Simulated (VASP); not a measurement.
Crystal: Co.

```
CELL_PARAMETERS angstrom
2.33716 -1.54468 0.00000
2.33716 1.54468 0.00000
0.00000 0.00000 6.30115
ATOMIC_POSITIONS crystal
Co 0.85000 0.15000 0.11700
Co 0.65000 0.35000 0.61700
Co 0.15000 0.85000 0.88300
Co 0.35000 0.65000 0.38300
```

| Quantity | Value |
| --- | --- |
| Program | VASP 6.6.1 |
| Task | relaxation of cell and atoms |
| Functional | PBEsol |
| Potentials or basis | VASP PAW PBE potentials, release 64 (Co) |
| Cutoff | 600 eV |
| k mesh | 6 × 6 × 4 |
| Occupations | gaussian, width 0.1 eV |
| Spin | collinear spin, ferromagnetic start |
| Starting moments | [1.55, 1.55, 1.55, 1.55] μB |

At the start: pressure 23.1 GPa; volume 11.37 Å³/atom.

Q: How do energy, volume and symmetry change on relaxing?

A: Over 17 steps the energy falls by 1416.6 meV/atom and the volume is 10.37 Å³/atom (-8.8 %); space group Cmce (No. 64, to 0.1 Å) before, Fm-3m (No. 225, to 0.1 Å); moment 6.44 μB per cell.

The path:
| step | energy change (eV) | largest force (eV/Å) | pressure (GPa) | volume (Å³) |
| --- | --- | --- | --- | --- |
| 1 | 0.0000 | 8.0396 | 23.08 | 45.50 |
| 2 | -2.7792 | 1.8715 | -12.14 | 55.16 |
| 3 | -3.4796 | 1.2881 | -15.83 | 50.46 |
| 4 | -4.8194 | 1.8777 | -0.20 | 43.53 |
| 5 | -4.9194 | 2.0786 | 8.79 | 41.75 |
| 6 | -5.4446 | 0.4439 | -1.79 | 42.34 |
| 7 | -5.4459 | 0.4476 | -1.98 | 42.37 |
| 8 | -5.5476 | 0.4453 | 0.83 | 41.67 |
| 9 | -5.6059 | 0.4371 | 5.14 | 40.75 |
| 10 | -5.6428 | 0.1563 | -4.18 | 42.24 |
| 11 | -5.6469 | 0.2181 | -2.15 | 41.88 |
| 12 | -5.6623 | 0.0735 | -0.46 | 41.54 |
| 13 | -5.6637 | 0.0456 | 0.42 | 41.38 |
| 14 | -5.6659 | 0.0218 | -0.20 | 41.51 |
| 15 | -5.6662 | 0.0144 | -0.63 | 41.60 |
| 16 | -5.6663 | 0.0178 | 0.62 | 41.38 |
| 17 | -5.6666 | 0.0140 | 0.08 | 41.48 |

Final structure:
```
Co
1.0
     1.73483   -1.73111    0.00000
     1.73483    1.73111    0.00000
     0.00000    0.00000    6.90538
Co
4
Direct
  0.74936 0.25064 0.12501
  0.75064 0.24936 0.62501
  0.25064 0.74936 0.87499
  0.24936 0.75064 0.37499
```

Caveat: the k points lie up to 0.43 Å⁻¹ apart in the final cell; the PAW data sets were made with another functional, which shifts forces and pressure a little.

Run time: the PBEsol cell relaxation behind this (4 atoms in its input) needed 8.4 min on one MPI rank of Intel Xeon 6975P-C (Granite Rapids). The command was `mpirun -np 1 vasp_std > vasp.out`. The host was shared, so the time is rough.
